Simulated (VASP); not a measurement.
CsAs2: single point with PBE

The system is CsAs2.

```
Cs As
1.0
     4.54443    0.00000    0.00000
    -2.27222    3.93559    0.00000
     0.00000    0.00000    5.81604
Cs As
1 2
Direct
  0.00000 0.00000 0.50000
  0.66667 0.33333 0.99995
  0.33333 0.66667 0.00005
```

The cell was generated, and may not be a known phase.

```
Program             : VASP 6.6.1
Task                : single point
Functional          : PBE
Potentials or basis : VASP PAW PBE potentials, release 64 (Cs_sv, As)
Cutoff              : 520 eV
k mesh              : 12 × 12 × 8
Occupations         : gaussian, width 0.1 eV
Spin                : no spin polarisation
```

The pressure is 0.1 GPa and the band gap on the k mesh is zero (an odd number of electrons rules out a gap without spin polarisation).

Stress tensor (GPa, compression positive):
```
0.12 0.00 0.00
0.00 0.12 0.00
0.00 0.00 0.03
```

Levels at points of the mesh, in eV from the Fermi level:
| k point | band 6 | band 7 | band 8 | band 9 | band 10 | band 11 | band 12 | band 13 |
| --- | --- | --- | --- | --- | --- | --- | --- | --- |
| (0.00, 0.00, 0.00) | -6.65 | -3.01 | -3.01 | -2.52 | 1.12 | 1.34 | 1.34 | 2.05 |
| (0.50, 0.00, 0.00) | -8.92 | -3.80 | -2.18 | -1.91 | -0.30 | 2.44 | 3.81 | 4.29 |
| (0.00, 0.00, 0.50) | -6.63 | -3.46 | -2.97 | -2.97 | 0.99 | 0.99 | 1.80 | 2.79 |
| (0.50, 0.00, 0.50) | -8.70 | -3.94 | -1.60 | -1.51 | -1.07 | 3.70 | 3.98 | 4.17 |

Run time: 120 s on 1 thread of Intel(R) Xeon(R) Platinum 8488C (Sapphire Rapids), with other jobs on the host, peak memory 0.38 GiB.

Caveat: spin-orbit coupling is left out, which moves the levels of the heavy elements; an odd number of electrons without spin polarisation forces a metal; a magnetic or distorted state may lie lower.
